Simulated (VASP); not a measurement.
# Rh (Fm-3m) in VASP: notebook

The runs below take Rh through single point, with PBE.

Program: VASP 6.6.1. These are calculated values, not measurements. Logs are shortened: lines on timing, memory, paths and dates and some standing lists are left out, and cuts for length are marked.

### Step 1. The cell of the first run

It takes space group Fm-3m (No. 225, cubic). The conventional cell has a = 3.830 Å, b = 3.830 Å, c = 3.830 Å, α = 90.00°, β = 90.00°, γ = 90.00°. Rh (site symmetry m-3m) has 12 Rh at 2.71 Å within 3.6 Å.

### Step 2. Single point, PBE

INCAR

```
SYSTEM = Rh
PREC     = Accurate       ! precision mode
ENCUT    = 500            ! plane-wave cutoff, eV
EDIFF    = 1E-6           ! SCF threshold, eV
ISMEAR   = 0              ! smearing method
SIGMA    = 0.1            ! smearing width, eV
LREAL    = .FALSE.        ! projectors in reciprocal space
LASPH    = .TRUE.         ! aspherical terms in the spheres
NELM     = 120            ! most SCF steps
ALGO     = Normal         ! electronic algorithm
ISIF     = 2              ! what is computed and relaxed
LWAVE    = .FALSE.        ! write WAVECAR
LCHARG   = .FALSE.        ! write CHGCAR
GGA      = PE             ! functional
NBANDS   = 14             ! bands
GGA_COMPAT= .FALSE.
```

KPOINTS

```
regular mesh
0
G
  18 18 18
  0 0 0
```

POSCAR

```
Rh
1.0
    0.0000000000      1.9149890290      1.9149890290
    1.9149890290      0.0000000000      1.9149890290
    1.9149890290      1.9149890290      0.0000000000
Rh
1
Direct
    0.0000000000      0.0000000000      0.0000000000
```

Potentials or basis: VASP PAW PBE potentials, release 64 (Rh_pv).

On the command line:

```console
> cat potpaw_PBE.64/Rh_pv/POTCAR > POTCAR
> mpirun -np 1 vasp_std > vasp.out
```

OUTCAR:

```text
SYSTEM = Rh
   PREC = Accurate
   ENCUT = 500
   EDIFF = 1E-6
   ISMEAR = 0
   LREAL = .FALSE.
   LASPH = .TRUE.
   NELM = 120
   ISIF = 2
   GGA = PE

 ion  position               nearest neighbor table
   1  0.000  0.000  0.000-

  LATTYP: Found a face centered cubic cell.
 ALAT       =     3.8299780580

  Lattice vectors:

 A1 = (   0.0000000000,   1.9149890290,   1.9149890290)
 A2 = (   1.9149890290,   0.0000000000,   1.9149890290)
 A3 = (   1.9149890290,   1.9149890290,   0.0000000000)

Analysis of symmetry for initial positions (statically):
=====================================================================
 Subroutine PRICEL returns:
 Original cell was already a primitive cell.

 Routine SETGRP: Setting up the symmetry group for a
 face centered cubic supercell.

 Subroutine GETGRP returns: Found 48 space group operations
 (whereof 48 operations were pure point group operations)
 out of a pool of 48 trial point group operations.

The static configuration has the point symmetry O_h .

Analysis of symmetry for dynamics (positions and initial velocities):
=====================================================================
 Subroutine PRICEL returns:
 Original cell was already a primitive cell.

 Routine SETGRP: Setting up the symmetry group for a
 face centered cubic supercell.

 Subroutine GETGRP returns: Found 48 space group operations
 (whereof 48 operations were pure point group operations)
 out of a pool of 48 trial point group operations.

The dynamic configuration has the point symmetry O_h .

 Subroutine INISYM returns: Found 48 space group operations
 (whereof 48 operations are pure point group operations),
 and found     1 'primitive' translations

----------------------------------------------------------------------------------------

                                     Primitive cell

  volume of cell :      14.0452

  direct lattice vectors                    reciprocal lattice vectors
     0.000000000  1.914989029  1.914989029    -0.261098102  0.261098102  0.261098102
     1.914989029  0.000000000  1.914989029     0.261098102 -0.261098102  0.261098102
     1.914989029  1.914989029  0.000000000     0.261098102  0.261098102 -0.261098102

  length of vectors
     2.708203457  2.708203457  2.708203457     0.452235178  0.452235178  0.452235178

  position of ions in fractional coordinates (direct lattice)
     0.000000000  0.000000000  0.000000000

  ion indices of the primitive-cell ions
   primitive index   ion index
                 1           1

----------------------------------------------------------------------------------------

 KPOINTS: regular mesh

Automatic generation of k-mesh.
 Grid dimensions read from file:
 generate k-points for:   18   18   18

 Generating k-lattice:

  Cartesian coordinates                     Fractional coordinates (reciprocal lattice)
    -0.014505450  0.014505450  0.014505450     0.055555556  0.000000000  0.000000000
     0.014505450 -0.014505450  0.014505450     0.000000000  0.055555556  0.000000000
     0.014505450  0.014505450 -0.014505450     0.000000000  0.000000000  0.055555556

  Length of vectors
     0.025124177  0.025124177  0.025124177

  Shift w.r.t. Gamma in fractional coordinates (k-lattice)
     0.000000000  0.000000000  0.000000000

 Subroutine IBZKPT returns following result:
 ===========================================

 Found    195 irreducible k-points:

 Following reciprocal coordinates:
            Coordinates               Weight
  0.000000  0.000000  0.000000      1.000000
  0.055556  0.000000  0.000000      8.000000
  0.111111  0.000000  0.000000      8.000000
  0.166667  0.000000  0.000000      8.000000
  0.222222  0.000000  0.000000      8.000000
  0.277778  0.000000  0.000000      8.000000
[... 16 lines left out ...]
 -0.277778  0.055556  0.000000     24.000000
 -0.222222  0.055556  0.000000     24.000000
 [... further k-points ...]
   k-points           NKPTS =    195   k-points in BZ     NKDIM =    195   number of bands    NBANDS=     14
   number of dos      NEDOS =    301   number of ions     NIONS =      1
   total plane-waves  NPLWV =   8000
   dimension x,y,z NGX =    20 NGY =   20 NGZ =   20
   dimension x,y,z NGXF=    40 NGYF=   40 NGZF=   40
   ions per type =               1
   NGX,Y,Z   is equivalent  to a cutoff of  12.28, 12.28, 12.28 a.u.
   NGXF,Y,Z  is equivalent  to a cutoff of  24.55, 24.55, 24.55 a.u.
 SYSTEM =  Rh
   PREC   = accura    normal or accurate (medium, high low for compatibility)
   ISTART =      0    job   : 0-new  1-cont  2-samecut
   ICHARG =      2    charge: 1-file 2-atom 10-const
   ISPIN  =      1    spin polarized calculation?
   LNONCOLLINEAR =      F non collinear calculations
   LSORBIT =      F    spin-orbit coupling
   LASPH  =      T    aspherical Exc in radial PAW
   ENCUT  =  500.0 eV  36.75 Ry    6.06 a.u.   4.94  4.94  4.94*2*pi/ulx,y,z
   NELM   =    120;   NELMIN=  2; NELMDL= -5     # of ELM steps
   EDIFF  = 0.1E-05   stopping-criterion for ELM
   LREAL  =      F    real-space projection
   EDIFFG = 0.1E-04   stopping-criterion for IOM
   NSW    =      0    number of steps for IOM
   IBRION =     -1    ionic relax: 0-MD 1-quasi-New 2-CG
   NFREE  =      0    steps in history (QN), initial steepest desc. (CG)
   ISIF   =      2    stress and relaxation
   ISYM   =      2    0-nonsym 1-usesym 2-fastsym
   POTIM  = 0.5000    time-step for ionic-motion
   TEBEG  =    0.0;   TEEND  =   0.0 temperature during run
   PSTRESS=    0.0 pullay stress
   NELECT =      15.0000    total number of electrons
   NUPDOWN=      -1.0000    fix difference up-down
   EMIN   =  10.00;   EMAX   =-10.00  energy-range for DOS
   EFERMI =   0.00;   METHOD = LEGACY
   ISMEAR =     0;   SIGMA  =   0.10  broadening in eV -4-tet -1-fermi 0-gaus
   EFERMI_NEDOS =   21; number of points for ismear=-14 and -15
   IALGO  =     38    algorithm
   IMIX   =      4    mixing-type and parameters
     AMIX     =   0.40;   BMIX     =  1.00
     AMIX_MAG =   1.60;   BMIX_MAG =  1.00
  volume/ion in A,a.u.               =      14.05        94.78
  Fermi-wavevector in a.u.,A,eV,Ry     =   1.673384  3.162237 38.099227  2.800214
  Thomas-Fermi vector in A             =   2.758365
   LORBIT       =      0    0 simple, 1 ext, 2 COOP (PROOUT), +10 PAW based schemes
   GGA     = PE    functional components
   LHFCALC =     F    Hartree Fock is set to
   AEXX    =    0.0000 exact exchange contribution
   IVDW    =     0    specifies the selected vdW correction
   LEPSILON=     F    determine dielectric tensor
   LRPA    =     F    only Hartree local field effects (RPA)
 non-spin polarized calculation
 Gauss-broadening in eV      SIGMA  =   0.10
  energy-cutoff  :      500.00
  volume of cell :       14.05
 maximum number of plane-waves:       368
   NGX =  9   NGY =  9   NGZ =  9

 number of electron      15.0000003 magnetization

 Free energy of the ion-electron system (eV)
  ---------------------------------------------------
  ext. energy  EPLUGINS =         0.00000000
  ---------------------------------------------------
  free energy    TOTEN  =        -7.26166149 eV

  energy without entropy =       -7.25449735  energy(sigma->0) =       -7.25807942

 E-fermi :  11.5182     XC(G=0): -13.8952

 val. band max:       11.5180500818   @ k =   0.5000   0.3889   0.0556
 cond. band min:      11.5261820953   @ k =  -0.4444   0.3333   0.1667
 fundamental gap:      0.0081320135
 Fermi energy:        11.5182390739

 k-point     1 :       0.0000    0.0000    0.0000
  band No.  band energies     occupation
      1     -34.8325      2.00000
      2     -34.8325      2.00000
      3     -34.8325      2.00000
      4       3.7141      2.00000
      5       8.5356      2.00000
      6       8.5356      2.00000
      7       8.5356      2.00000
      8      10.5509      2.00000
      9      10.5509      2.00000
     10      27.5256      0.00000
     11      32.0987      0.00000
     12      32.8652      0.00000
     13      32.8652      0.00000
     14      32.8652      0.00000

 k-point     2 :       0.0556    0.0000    0.0000
  band No.  band energies     occupation
      1     -34.8537      2.00000
      2     -34.8354      2.00000
      3     -34.8354      2.00000
      4       3.8363      2.00000
      5       8.4821      2.00000
      6       8.5830      2.00000
      7       8.5830      2.00000
      8      10.5246      2.00000
      9      10.5246      2.00000
     10      27.6992      0.00000
     11      32.0898      0.00000
     12      32.1739      0.00000
     13      33.0404      0.00000
     14      33.0404      0.00000

 k-point     3 :       0.1111    0.0000    0.0000
  band No.  band energies     occupation
      1     -34.9144      2.00000
      2     -34.8436      2.00000
      3     -34.8436      2.00000
      4       4.1873      2.00000
      5       8.3483      2.00000
      6       8.7069      2.00000
      7       8.7069      2.00000
      8      10.4680      2.00000
      9      10.4680      2.00000
     10      28.1593      0.00000
     11      30.7110      0.00000
     12      32.1003      0.00000
     13      33.5480      0.00000
     14      33.5480      0.00000

 k-point     4 :       0.1667    0.0000    0.0000
  band No.  band energies     occupation
      1     -35.0067      2.00000
      2     -34.8563      2.00000
      3     -34.8563      2.00000
      4       4.7098      2.00000
      5       8.2175      2.00000
      6       8.8456      2.00000
      7       8.8456      2.00000
      8      10.4522      2.00000
      9      10.4522      2.00000
     10      28.6247      0.00000
     11      29.1732      0.00000
     12      32.0990      0.00000
     13      34.3316      0.00000
     14      34.3316      0.00000

 k-point     5 :       0.2222    0.0000    0.0000
  band No.  band energies     occupation
      1     -35.1187      2.00000
      2     -34.8717      2.00000
      3     -34.8717      2.00000
      4       5.2665      2.00000
      5       8.2534      2.00000
      6       8.9038      2.00000
      7       8.9038      2.00000
      8      10.5789      2.00000
      9      10.5789      2.00000
     10      27.3244      0.00000
     11      29.0847      0.00000
[... 276 lines left out ...]
 k-point    22 :      -0.3333    0.0556    0.0000
  band No.  band energies     occupation
      1     -35.3749      2.00000
      2     -34.9303      2.00000
      3     -34.9032      2.00000
      4       5.8080      2.00000
      5       8.6224      2.00000
      6       8.7252      2.00000
      7       9.6613      2.00000
      8      11.1799      2.00000
      9      11.9872      0.00000
     10      23.1841      0.00000
     11      28.0585      0.00000
     12      32.0984      0.00000
     13      33.0635      0.00000
     14      35.0490      0.00000

 k-point    23 :      -0.2778    0.0556    0.0000
  band No.  band energies     occupation
      1     -35.2738      2.00000
      2     -34.9165      2.00000
      3     -34.8869      2.00000
      4       5.7909      2.00000
      5       8.6649      2.00000
      6       8.8653      2.00000
      7       8.8758      2.00000
      8      10.7288      2.00000
      9      11.4624      1.57015
     10      25.0369      0.00000
     11      28.6975      0.00000
     12      32.0987      0.00000
     13      33.8727      0.00000
     14      36.4337      0.00000

 k-point    24 :      -0.2222    0.0556    0.0000
  band No.  band energies     occupation
      1     -35.1603      2.00000
      2     -34.8996      2.00000
      3     -34.8701      2.00000
      4       5.5233      2.00000
      5       8.2023      2.00000
      6       8.9151      2.00000
      7       8.9661      2.00000
      8      10.3692      2.00000
      9      11.0263      2.00000
     10      26.8245      0.00000
     11      29.1358      0.00000
     12      32.0988      0.00000
     13      34.1706      0.00000
     14      36.0359      0.00000

 [... further k-points ...]

------------------------ aborting loop because EDIFF is reached ----------------------------------------

  FORCE on cell =-STRESS in cart. coord.  units (eV):
  Direction    XX          YY          ZZ          XY          YZ          ZX
  --------------------------------------------------------------------------------------
  -------------------------------------------------------------------------------------
  Total        0.0062580      0.0062580      0.0062580      0.0000000      0.0000000     -0.0000000
  in kB        0.7138726      0.7138726      0.7138726      0.0000000      0.0000000     -0.0000000
  external PRESSURE =       0.7138726 kB  Pullay stress =       0.0000000 kB

 VOLUME and BASIS-vectors are now :
 -----------------------------------------------------------------------------
  energy-cutoff  :      500.00
  volume of cell :       14.05
      direct lattice vectors                 reciprocal lattice vectors
     0.000000000  1.914989029  1.914989029    -0.261098102  0.261098102  0.261098102
     1.914989029  0.000000000  1.914989029     0.261098102 -0.261098102  0.261098102
     1.914989029  1.914989029  0.000000000     0.261098102  0.261098102 -0.261098102

 POSITION                                       TOTAL-FORCE (eV/Angst)
 -----------------------------------------------------------------------------------
      0.00000      0.00000      0.00000         0.000000     -0.000000      0.000000
 -----------------------------------------------------------------------------------
    total drift:                                0.000000      0.000000      0.000000

  FREE ENERGIE OF THE ION-ELECTRON SYSTEM (eV)
  ---------------------------------------------------
  free  energy   TOTEN  =        -7.2616614929 eV

  energy  without entropy=       -7.2544973492  energy(sigma->0) =       -7.25807942
```

Wall time 26 s (1 thread of Intel Xeon 8481C, shared host); peak memory 0.15 GiB.

Results:

```yaml
Free_energy: -7.2617 eV
Pressure: 0.1 GPa
Band_gap_on_the_k_mesh: zero (an odd number of electrons rules out a gap without spin polarisation)
```

Levels at points of the mesh, in eV from the Fermi level:
```tsv
k point	band 4	band 5	band 6	band 7	band 8	band 9	band 10	band 11
(0.00, 0.00, 0.00)	-7.80	-2.98	-2.98	-2.98	-0.97	-0.97	16.01	20.58
(0.50, 0.00, 0.00)	-5.95	-3.06	-3.06	0.54	0.54	0.75	8.42	15.50
(0.50, 0.50, 0.00)	-6.12	-5.76	0.51	0.94	0.94	3.24	12.00	13.20
```

### Step 3. Single point, PBE (15.31 Å³/atom)

This run uses another cell than the first one, of 15.31 Å³/atom.

INCAR

```
SYSTEM = Rh
PREC = Accurate ; ENCUT = 500
EDIFF = 1E-6 ; ISMEAR = 0
SIGMA = 0.1 ; LREAL = .FALSE.
LASPH = .TRUE. ; NELM = 120
ALGO = Normal ; ISIF = 2
LWAVE = .FALSE. ; LCHARG = .TRUE.
GGA = PE ; LELF = .TRUE.
LVHAR = .TRUE. ; NBANDS = 14
GGA_COMPAT = .FALSE.
```

KPOINTS is that of step 2.

POSCAR

```
Rh
1.0
    0.0000000000      1.9707965328      1.9707965328
    1.9707965328      0.0000000000      1.9707965328
    1.9707965328      1.9707965328      0.0000000000
Rh
1
Direct
    0.0000000000      0.0000000000      0.0000000000
```

Potentials or basis: VASP PAW PBE potentials, release 64 (Rh_pv).

On the command line:

```console
> cat potpaw_PBE.64/Rh_pv/POTCAR > POTCAR
> mpirun -np 1 vasp_std > vasp.out
```

Wall time 27 s (1 thread of Intel Xeon 8481C, shared host); peak memory 0.15 GiB.

Results (log left out):

```
Free energy            : -7.1863 eV
Pressure               : -17.6 GPa
Band gap on the k mesh : zero (an odd number of electrons rules out a gap without spin polarisation)
```

Levels at points of the mesh, in eV from the Fermi level:
```csv
k point,band 5,band 6,band 7,band 8,band 9,band 10
"(0.00, 0.00, 0.00)",-2.60,-2.60,-2.60,-0.85,-0.85,16.02
"(0.50, 0.00, 0.00)",-2.66,-2.66,0.46,0.46,0.87,7.60
"(0.50, 0.50, 0.00)",-5.05,0.43,0.81,0.81,3.16,10.98
```

Caveat: the cell stands under tension.

### Step 4. Single point, PBE (13.62 Å³/atom)

This run uses another cell than the first one, of 13.62 Å³/atom.

INCAR

```
SYSTEM = Rh
PREC = Accurate ; ENCUT = 500
EDIFF = 1E-6 ; ISMEAR = 0
SIGMA = 0.1 ; LREAL = .FALSE.
LASPH = .TRUE. ; NELM = 120
ALGO = Normal ; ISIF = 2
LWAVE = .FALSE. ; LCHARG = .FALSE.
GGA = PE ; NBANDS = 14
GGA_COMPAT = .FALSE.
```

KPOINTS is that of step 3.

POSCAR

```
Rh
1.0
    0.0000000000      1.8956443829      1.8956443829
    1.8956443829      0.0000000000      1.8956443829
    1.8956443829      1.8956443829      0.0000000000
Rh
1
Direct
    0.0000000000      0.0000000000      0.0000000000
```

On the command line:

```console
> cat potpaw_PBE.64/Rh_pv/POTCAR > POTCAR
> mpirun -np 1 vasp_std > vasp.out
```

It took 26 s on 1 thread of Intel Xeon 8481C, shared host; peak memory 0.15 GiB.

It converged, with:

```
Free energy            : -7.2505 eV
Pressure               : 8.6 GPa
Band gap on the k mesh : zero (an odd number of electrons rules out a gap without spin polarisation)
```

Levels at points of the mesh, in eV from the Fermi level:
| k point | band 4 | band 5 | band 6 | band 7 | band 8 | band 9 | band 10 | band 11 |
| --- | --- | --- | --- | --- | --- | --- | --- | --- |
| (0.00, 0.00, 0.00) | -8.03 | -3.13 | -3.13 | -3.13 | -1.01 | -1.01 | 15.99 | 20.49 |
| (0.50, 0.00, 0.00) | -6.20 | -3.21 | -3.21 | 0.57 | 0.57 | 0.72 | 8.73 | 15.50 |
| (0.50, 0.50, 0.00) | -6.41 | -6.03 | 0.54 | 0.99 | 0.99 | 3.27 | 12.39 | 13.37 |

Caveat: the cell stands under pressure.

### Step 5. Overview

| cell | gap on the mesh (eV) | pressure (GPa) |
| --- | --- | --- |
| a = 2.708 Å, angles 60.0°, 1 atom | none | 0.1 |
| a = 2.787 Å, angles 60.0°, 1 atom | none | -17.6 |
| a = 2.681 Å, angles 60.0°, 1 atom | none | 8.6 |

Alike in all rows: task single point; level PBE; potentials or basis VASP PAW PBE potentials, release 64 (Rh_pv); no spin polarisation; k mesh 18 × 18 × 18; cutoff (eV) 500; smearing gaussian 0.1 eV.

Caveats: the cell stands under tension (at least some runs); the cell stands under pressure (at least some runs).

Total energies depend on the potentials used, so only differences within one code and one set of settings carry meaning.
